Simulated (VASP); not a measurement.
# ZrSi3O8 (Pmm2) in VASP: notebook

ZrSi3O8 is run at these levels: PBE, r2SCAN; tasks: single point.

Everything below comes from runs of VASP 6.6.1. Logs are shortened: lines on timing, memory, paths and dates and some standing lists are left out, and cuts for length are marked.

## 1. The cell of the first run

The structure is orthorhombic, space group Pmm2 (No. 25). The conventional cell has a = 3.552 Å, b = 5.772 Å, c = 6.353 Å, α = 90.00°, β = 90.00°, γ = 90.00°. Si (site symmetry mm2) has 6 O at 1.66 to 2.02 Å within 2.2 Å. Si (site symmetry m) has 6 O at 1.68 to 2.13 Å within 2.2 Å. O (site symmetry mm2) has 2 Si at 1.68 Å within 2.2 Å. O (site symmetry mm2) has 4 Si at 1.85 to 2.13 Å and 5 O at 2.44 to 2.48 Å within 2.5 Å. O (site symmetry m) has 3 Si at 1.87 to 2.02 Å and 1 Zr at 2.38 Å and 4 O at 2.44 to 2.50 Å within 2.5 Å. Within 2.2 Å of O (site symmetry m) lie 1 Si at 1.66 Å and 1 Zr at 1.90 Å. Within 2.4 Å of O (site symmetry mm2) lie 2 Si at 1.73 Å and 1 O at 2.35 Å. O (site symmetry mm2) has 2 Zr at 2.02 Å and 2 Si at 2.03 Å and 5 O at 2.35 to 2.50 Å within 2.7 Å.

## 2. Single point, PBE

INCAR

```
ALGO     = Normal         # electronic algorithm
EDIFF    = 1E-7           # SCF threshold, eV
ENCUT    = 520            # plane-wave cutoff, eV
GGA      = PE             # functional
ISIF     = 2              # what is computed and relaxed
ISMEAR   = -1             # smearing method
LASPH    = T              # aspherical terms in the spheres
LCHARG   = F              # write CHGCAR
LREAL    = F              # projectors in reciprocal space
LWAVE    = F              # write WAVECAR
NBANDS   = 48             # bands
NELM     = 60             # most SCF steps
PREC     = Accurate       # precision mode
SIGMA    = 0.02           # smearing width, eV
```

KPOINTS

```
k-points
0
Gamma
  8 4 6
```

POSCAR

```
ZrSi3O8
1.0
    3.5521405837      0.0000000000      0.0000000000
    0.0000000000      5.7723855958      0.0000000000
    0.0000000000      0.0000000000      6.3526150187
Si O Zr
3 8 1
Direct
    0.0000000000      0.0000000000      0.0956319883
    0.5000000000      0.2470032974      0.4242222985
    0.5000000000      0.7529967026      0.4242222985
    0.5000000000      0.0000000000      0.5647315094
    0.5000000000      0.0000000000      0.1749789347
    0.0000000000      0.2320917839      0.3334261731
    0.0000000000      0.2071154142      0.9137070275
    0.5000000000      0.5000000000      0.5709328471
    0.5000000000      0.5000000000      0.2017844885
    0.0000000000      0.7679082161      0.3334261731
    0.0000000000      0.7928845858      0.9137070275
    0.0000000000      0.5000000000      0.0492292338
```

Potentials or basis: VASP PAW PBE potentials, release 64 (Si, O, Zr_sv).

Started as:

```sh
$ cat potpaw_PBE.64/Si/POTCAR potpaw_PBE.64/O/POTCAR potpaw_PBE.64/Zr_sv/POTCAR > POTCAR
$ mpirun -np 1 vasp_std > vasp.out
```

OUTCAR:

```text
EDIFF = 1E-7
   ENCUT = 520
   GGA = PE
   ISIF = 2
   ISMEAR = -1
   LASPH = T
   LREAL = F
   NELM = 60
   PREC = Accurate

 ion  position               nearest neighbor table
   1  0.000  0.000  0.096-   7 1.66  11 1.66   5 1.85   5 1.85   6 2.02  10 2.02  12 2.90  12 2.90
                             2 3.09   2 3.09   3 3.09   3 3.09
   2  0.500  0.247  0.424-   4 1.68   8 1.73   6 1.87   6 1.87   9 2.03   5 2.13   3 2.85   3 2.92
                             1 3.09   1 3.09  12 3.31  12 3.31
   3  0.500  0.753  0.424-   4 1.68   8 1.73  10 1.87  10 1.87   9 2.03   5 2.13   2 2.85   2 2.92
                             1 3.09   1 3.09  12 3.31  12 3.31
   4  0.500  0.000  0.565-   2 1.68   3 1.68
   5  0.500  0.000  0.175-   1 1.85   1 1.85   3 2.13   2 2.13
   6  0.000  0.232  0.333-   2 1.87   2 1.87   1 2.02  12 2.38
   7  0.000  0.207  0.914-   1 1.66  12 1.90
   8  0.500  0.500  0.571-   2 1.73   3 1.73
   9  0.500  0.500  0.202-  12 2.02  12 2.02   2 2.03   3 2.03
  10  0.000  0.768  0.333-   3 1.87   3 1.87   1 2.02  12 2.38
  11  0.000  0.793  0.914-   1 1.66  12 1.90
  12  0.000  0.500  0.049-   7 1.90  11 1.90   9 2.02   9 2.02   6 2.38  10 2.38   1 2.90   1 2.90
                             3 3.31   2 3.31   3 3.31   2 3.31

  LATTYP: Found a simple orthorhombic cell.
 ALAT       =     3.5521405837
 B/A-ratio  =     1.6250442402
 C/A-ratio  =     1.7883906532

  Lattice vectors:

 A1 = (   3.5521405837,   0.0000000000,   0.0000000000)
 A2 = (   0.0000000000,   5.7723855958,   0.0000000000)
 A3 = (   0.0000000000,   0.0000000000,   6.3526150187)

Analysis of symmetry for initial positions (statically):
=====================================================================
 Subroutine PRICEL returns:
 Original cell was already a primitive cell.

 Routine SETGRP: Setting up the symmetry group for a
 simple orthorhombic supercell.

 Subroutine GETGRP returns: Found  4 space group operations
 (whereof  4 operations were pure point group operations)
 out of a pool of  8 trial point group operations.

The static configuration has the point symmetry C_2v.

Analysis of symmetry for dynamics (positions and initial velocities):
=====================================================================
 Subroutine PRICEL returns:
 Original cell was already a primitive cell.

 Routine SETGRP: Setting up the symmetry group for a
 simple orthorhombic supercell.

 Subroutine GETGRP returns: Found  4 space group operations
 (whereof  4 operations were pure point group operations)
 out of a pool of  8 trial point group operations.

The dynamic configuration has the point symmetry C_2v.

 Subroutine INISYM returns: Found  4 space group operations
 (whereof  4 operations are pure point group operations),
 and found     1 'primitive' translations

----------------------------------------------------------------------------------------

                                     Primitive cell

  volume of cell :     130.2561

  direct lattice vectors                    reciprocal lattice vectors
     3.552140584  0.000000000  0.000000000     0.281520389  0.000000000  0.000000000
     0.000000000  5.772385596  0.000000000     0.000000000  0.173238600  0.000000000
     0.000000000  0.000000000  6.352615019     0.000000000  0.000000000  0.157415489

  length of vectors
     3.552140584  5.772385596  6.352615019     0.281520389  0.173238600  0.157415489

  position of ions in fractional coordinates (direct lattice)
     0.000000000  0.000000000  0.095631988
     0.500000000  0.247003297  0.424222298
     0.500000000  0.752996703  0.424222298
     0.500000000  0.000000000  0.564731509
     0.500000000  0.000000000  0.174978935
     0.000000000  0.232091784  0.333426173
     0.000000000  0.207115414  0.913707028
     0.500000000  0.500000000  0.570932847
     0.500000000  0.500000000  0.201784489
     0.000000000  0.767908216  0.333426173
     0.000000000  0.792884586  0.913707028
     0.000000000  0.500000000  0.049229234

  ion indices of the primitive-cell ions
   primitive index   ion index
                 1           1
                 2           2
                 3           3
                 4           4
                 5           5
                 6           6
                 7           7
                 8           8
                 9           9
                10          10
                11          11
                12          12

----------------------------------------------------------------------------------------

 KPOINTS: k-points

Automatic generation of k-mesh.
 Grid dimensions read from file:
 generate k-points for:    8    4    6

 Generating k-lattice:

  Cartesian coordinates                     Fractional coordinates (reciprocal lattice)
     0.035190049  0.000000000  0.000000000     0.125000000  0.000000000  0.000000000
     0.000000000  0.043309650  0.000000000     0.000000000  0.250000000  0.000000000
     0.000000000  0.000000000  0.026235915     0.000000000  0.000000000  0.166666667

  Length of vectors
     0.035190049  0.043309650  0.026235915

  Shift w.r.t. Gamma in fractional coordinates (k-lattice)
     0.000000000  0.000000000  0.000000000

 Subroutine IBZKPT returns following result:
 ===========================================

 Found     60 irreducible k-points:

 Following reciprocal coordinates:
            Coordinates               Weight
  0.000000  0.000000  0.000000      1.000000
  0.125000  0.000000  0.000000      2.000000
  0.250000  0.000000  0.000000      2.000000
  0.375000  0.000000  0.000000      2.000000
  0.500000  0.000000  0.000000      1.000000
  0.000000  0.250000  0.000000      2.000000
[... 16 lines left out ...]
  0.250000  0.250000  0.166667      8.000000
  0.375000  0.250000  0.166667      8.000000
 [... further k-points ...]
   k-points           NKPTS =     60   k-points in BZ     NKDIM =     60   number of bands    NBANDS=     48
   number of dos      NEDOS =    301   number of ions     NIONS =     12
   total plane-waves  NPLWV =  64512
   dimension x,y,z NGX =    28 NGY =   48 NGZ =   48
   dimension x,y,z NGXF=    56 NGYF=   96 NGZF=   96
   ions per type =               3   8   1
   NGX,Y,Z   is equivalent  to a cutoff of  13.10, 13.82, 12.56 a.u.
   NGXF,Y,Z  is equivalent  to a cutoff of  26.21, 27.65, 25.12 a.u.
 SYSTEM =  unknown system
   PREC   = accura    normal or accurate (medium, high low for compatibility)
   ISTART =      0    job   : 0-new  1-cont  2-samecut
   ICHARG =      2    charge: 1-file 2-atom 10-const
   ISPIN  =      1    spin polarized calculation?
   LNONCOLLINEAR =      F non collinear calculations
   LSORBIT =      F    spin-orbit coupling
   LASPH  =      T    aspherical Exc in radial PAW
   ENCUT  =  520.0 eV  38.22 Ry    6.18 a.u.   6.60 10.73 11.81*2*pi/ulx,y,z
   NELM   =     60;   NELMIN=  2; NELMDL= -5     # of ELM steps
   EDIFF  = 0.1E-06   stopping-criterion for ELM
   LREAL  =      F    real-space projection
   EDIFFG = 0.1E-05   stopping-criterion for IOM
   NSW    =      0    number of steps for IOM
   IBRION =     -1    ionic relax: 0-MD 1-quasi-New 2-CG
   NFREE  =      0    steps in history (QN), initial steepest desc. (CG)
   ISIF   =      2    stress and relaxation
   ISYM   =      2    0-nonsym 1-usesym 2-fastsym
   POTIM  = 0.5000    time-step for ionic-motion
   TEBEG  =    0.0;   TEEND  =   0.0 temperature during run
   PSTRESS=    0.0 pullay stress
   NELECT =      72.0000    total number of electrons
   NUPDOWN=      -1.0000    fix difference up-down
   EMIN   =  10.00;   EMAX   =-10.00  energy-range for DOS
   EFERMI =   0.00;   METHOD = LEGACY
   ISMEAR =    -1;   SIGMA  =   0.02  broadening in eV -4-tet -1-fermi 0-gaus
   EFERMI_NEDOS =   21; number of points for ismear=-14 and -15
   IALGO  =     38    algorithm
   IMIX   =      4    mixing-type and parameters
     AMIX     =   0.40;   BMIX     =  1.00
     AMIX_MAG =   1.60;   BMIX_MAG =  1.00
  volume/ion in A,a.u.               =      10.85        73.25
  Fermi-wavevector in a.u.,A,eV,Ry     =   1.343547  2.538936 24.560143  1.805120
  Thomas-Fermi vector in A             =   2.471613
   LORBIT       =      0    0 simple, 1 ext, 2 COOP (PROOUT), +10 PAW based schemes
   GGA     = PE    functional components
   LHFCALC =     F    Hartree Fock is set to
   AEXX    =    0.0000 exact exchange contribution
   IVDW    =     0    specifies the selected vdW correction
   LEPSILON=     F    determine dielectric tensor
   LRPA    =     F    only Hartree local field effects (RPA)
 non-spin polarized calculation
  energy-cutoff  :      520.00
  volume of cell :      130.26
 maximum number of plane-waves:      3530
 NGX is ok and might be reduce to    28
   NGX = 13   NGY = 21   NGZ = 23

 number of electron      72.0000009 magnetization

 Free energy of the ion-electron system (eV)
  ---------------------------------------------------
  ext. energy  EPLUGINS =         0.00000000
  ---------------------------------------------------
  free energy    TOTEN  =       -94.42961600 eV

  energy without entropy =      -94.42961600  energy(sigma->0) =      -94.42961600

 E-fermi :   4.7489     XC(G=0): -10.5680

 val. band max:        4.1988959997   @ k =   0.5000   0.0000   0.5000
 cond. band min:       7.9928478441   @ k =   0.0000   0.0000   0.0000
 fundamental gap:      3.7939518444
 Fermi energy:         4.7488910453

 k-point     1 :       0.0000    0.0000    0.0000
  band No.  band energies     occupation
      1     -42.8361      2.00000
      2     -21.5573      2.00000
      3     -21.3262      2.00000
      4     -21.0451      2.00000
      5     -16.1676      2.00000
      6     -14.3044      2.00000
[... 40 lines left out ...]
     47      14.1478      0.00000
     48      14.4326      0.00000
[... 1171 lines left out ...]
     47      14.7551      0.00000
     48      14.8847      0.00000

 [... further k-points ...]

------------------------ aborting loop because EDIFF is reached ----------------------------------------

  FORCE on cell =-STRESS in cart. coord.  units (eV):
  Direction    XX          YY          ZZ          XY          YZ          ZX
  --------------------------------------------------------------------------------------
  -------------------------------------------------------------------------------------
  Total        0.1270876      0.6994747      0.2235013      0.0000000      0.0000000      0.0000000
  in kB        1.5632046      8.6036864      2.7491131      0.0000000      0.0000000      0.0000000
  external PRESSURE =       4.3053347 kB  Pullay stress =       0.0000000 kB

 VOLUME and BASIS-vectors are now :
 -----------------------------------------------------------------------------
  energy-cutoff  :      520.00
  volume of cell :      130.26
      direct lattice vectors                 reciprocal lattice vectors
     3.552140584  0.000000000  0.000000000     0.281520389  0.000000000  0.000000000
     0.000000000  5.772385596  0.000000000     0.000000000  0.173238600  0.000000000
     0.000000000  0.000000000  6.352615019     0.000000000  0.000000000  0.157415489

 POSITION                                       TOTAL-FORCE (eV/Angst)
 -----------------------------------------------------------------------------------
      0.00000      0.00000      0.60751        -0.000000      0.000000      0.040394
      1.77607      1.42580      2.69492         0.000000      0.018229      0.031196
      1.77607      4.34659      2.69492        -0.000000     -0.018229      0.031196
      1.77607      0.00000      3.58752        -0.000000      0.000000      0.022828
      1.77607      0.00000      1.11157        -0.000000      0.000000      0.000735
      0.00000      1.33972      2.11813        -0.000000     -0.007102     -0.007069
      0.00000      1.19555      5.80443        -0.000000     -0.018291     -0.075304
      1.77607      2.88619      3.62692        -0.000000      0.000000      0.012852
      1.77607      2.88619      1.28186        -0.000000      0.000000      0.025451
      0.00000      4.43266      2.11813         0.000000      0.007102     -0.007069
      0.00000      4.57684      5.80443        -0.000000      0.018291     -0.075304
      0.00000      2.88619      0.31273        -0.000000      0.000000      0.000095
 -----------------------------------------------------------------------------------
    total drift:                                0.000000      0.000000     -0.000926

  FREE ENERGIE OF THE ION-ELECTRON SYSTEM (eV)
  ---------------------------------------------------
  free  energy   TOTEN  =       -94.4296159968 eV

  energy  without entropy=      -94.4296159968  energy(sigma->0) =      -94.42961600
```

Wall time 3.6 min (1 thread of Intel Xeon 6975P-C (Granite Rapids), shared host); peak memory 0.42 GiB.

What came out:

- Free energy: -94.4296 eV
- Pressure: 0.4 GPa
- Largest force: 0.077 eV/Å
- Band gap on the k mesh: 3.79 eV

Forces on the atoms (eV/Å):
```
Si   0.000  0.000  0.040
Si   0.000  0.018  0.031
Si   0.000 -0.018  0.031
O    0.000  0.000  0.023
O    0.000  0.000  0.001
O    0.000 -0.007 -0.007
O    0.000 -0.018 -0.075
O    0.000  0.000  0.013
O    0.000  0.000  0.025
O    0.000  0.007 -0.007
O    0.000  0.018 -0.075
Zr   0.000  0.000  0.000
```

Stress tensor (GPa, compression positive):
```
0.16 0.00 0.00
0.00 0.86 0.00
0.00 0.00 0.27
```

A k mesh can miss the band edges.

## 3. Single point, r2SCAN

This run uses another cell than the first one, of 9.66 Å³/atom.

POSCAR

```
ZrSi3O8
1.0
    3.4697024656      0.0000000000      0.0000000000
    0.0000000000      5.8136427820      0.0000000000
    0.0000000000      0.0000000000      5.7462848018
Si O Zr
3 8 1
Direct
    0.0000000000      0.0000000000      0.0788971749
    0.5000000000      0.2474282254      0.4418811448
    0.5000000000      0.7525717746      0.4418811448
    0.5000000000      0.0000000000      0.5856404572
    0.5000000000      0.0000000000      0.1629772796
    0.0000000000      0.2343396780      0.3430558725
    0.0000000000      0.2054119249      0.8838223534
    0.5000000000      0.5000000000      0.6093523415
    0.5000000000      0.5000000000      0.2036128958
    0.0000000000      0.7656603220      0.3430558725
    0.0000000000      0.7945880751      0.8838223534
    0.0000000000      0.5000000000      0.0220011094
```

INCAR.step1

```
SYSTEM = ZrSi3O8
ALGO     = Normal         ! electronic algorithm
EDIFF    = 1E-4           ! SCF threshold, eV
ENCUT    = 520            ! plane-wave cutoff, eV
GGA      = PE             ! functional
ISMEAR   = 0              ! smearing method
LASPH    = .TRUE.         ! aspherical terms in the spheres
LCHARG   = .FALSE.        ! write CHGCAR
LREAL    = .FALSE.        ! projectors in reciprocal space
LWAVE    = .TRUE.         ! write WAVECAR
NBANDS   = 48             ! bands
NELM     = 60             ! most SCF steps
PREC     = Accurate       ! precision mode
SIGMA    = 0.01           ! smearing width, eV
```

INCAR.step2

```
SYSTEM = ZrSi3O8
ALGO     = Normal         ! electronic algorithm
EDIFF    = 1E-6           ! SCF threshold, eV
ENCUT    = 520            ! plane-wave cutoff, eV
ISIF     = 2              ! what is computed and relaxed
ISMEAR   = 0              ! smearing method
ISTART   = 1            
LASPH    = .TRUE.         ! aspherical terms in the spheres
LCHARG   = .TRUE.         ! write CHGCAR
LELF     = .TRUE.         ! ELF
LMIXTAU  = .TRUE.       
LREAL    = .FALSE.        ! projectors in reciprocal space
LVHAR    = .TRUE.       
LWAVE    = .FALSE.        ! write WAVECAR
METAGGA  = R2SCAN         ! meta-GGA
NBANDS   = 48             ! bands
NELM     = 60             ! most SCF steps
PREC     = Accurate       ! precision mode
SIGMA    = 0.01           ! smearing width, eV
```

KPOINTS

```
k-points
0
G
  8 4 4
  0 0 0
```

Potentials or basis: VASP PAW PBE potentials, release 64 (Si, O, Zr_sv).

Started as:

```sh
$ cat potpaw_PBE.64/Si/POTCAR potpaw_PBE.64/O/POTCAR potpaw_PBE.64/Zr_sv/POTCAR > POTCAR
$ cp INCAR.step1 INCAR
$ mpirun -np 1 vasp_std > vasp.out
$ cp INCAR.step2 INCAR
$ mpirun -np 1 vasp_std > vasp.out
```

Run time: 7.4 min. Hardware: 1 thread of Intel Xeon 6975P-C (Granite Rapids), shared host; peak memory 0.38 GiB.

Results (log left out):

* Free energy: -129.6555 eV
* Pressure: 0.6 GPa
* Largest force: 0.089 eV/Å
* Band gap on the k mesh: 4.39 eV (least direct gap 4.48 eV)

Forces in eV/Å, atoms in the order of the input:
```
Si   0.000  0.000  0.051
Si   0.000  0.030  0.038
Si   0.000 -0.030  0.038
O    0.000  0.000  0.027
O    0.000  0.000  0.019
O    0.000 -0.004 -0.020
O    0.000 -0.008 -0.089
O    0.000  0.000  0.011
O    0.000  0.000  0.032
O    0.000  0.004 -0.020
O    0.000  0.008 -0.089
Zr   0.000  0.000  0.000
```

Stress tensor (GPa, compression positive):
```
0.22 0.00 0.00
0.00 1.18 0.00
0.00 0.00 0.25
```

Levels at points of the mesh, in eV from the valence-band top:
| k point | band 32 | band 33 | band 34 | band 35 | band 36 | band 37 | band 38 | band 39 | band 40 | band 41 |
| --- | --- | --- | --- | --- | --- | --- | --- | --- | --- | --- |
| (0.00, 0.00, 0.00) | -1.22 | -0.80 | -0.53 | -0.30 | -0.09 | 4.39 | 5.28 | 6.18 | 6.51 | 6.87 |
| (0.50, 0.00, 0.00) | -1.09 | -1.06 | -0.83 | -0.49 | -0.14 | 5.16 | 5.71 | 6.15 | 7.22 | 7.85 |
| (0.00, 0.50, 0.00) | -1.55 | -1.14 | -0.80 | -0.72 | -0.08 | 5.40 | 5.99 | 6.72 | 6.87 | 7.15 |
| (0.50, 0.50, 0.00) | -1.47 | -0.95 | -0.92 | -0.78 | -0.23 | 5.31 | 5.76 | 5.91 | 7.65 | 9.10 |
| (0.00, 0.00, 0.50) | -1.41 | -1.03 | -0.80 | -0.42 | -0.15 | 4.84 | 6.04 | 6.25 | 6.90 | 7.13 |
| (0.50, 0.00, 0.50) | -1.46 | -1.24 | -0.14 | -0.13 | 0.00 | 5.46 | 5.64 | 6.13 | 7.22 | 8.47 |
| (0.00, 0.50, 0.50) | -1.46 | -1.34 | -0.70 | -0.66 | -0.65 | 5.43 | 5.96 | 6.91 | 7.09 | 7.44 |
| (0.50, 0.50, 0.50) | -1.22 | -1.04 | -0.64 | -0.28 | -0.09 | 5.54 | 5.79 | 5.89 | 7.83 | 9.44 |

Caveat: the PAW data sets were made with another functional, which shifts forces and pressure a little. A k mesh can miss the band edges.
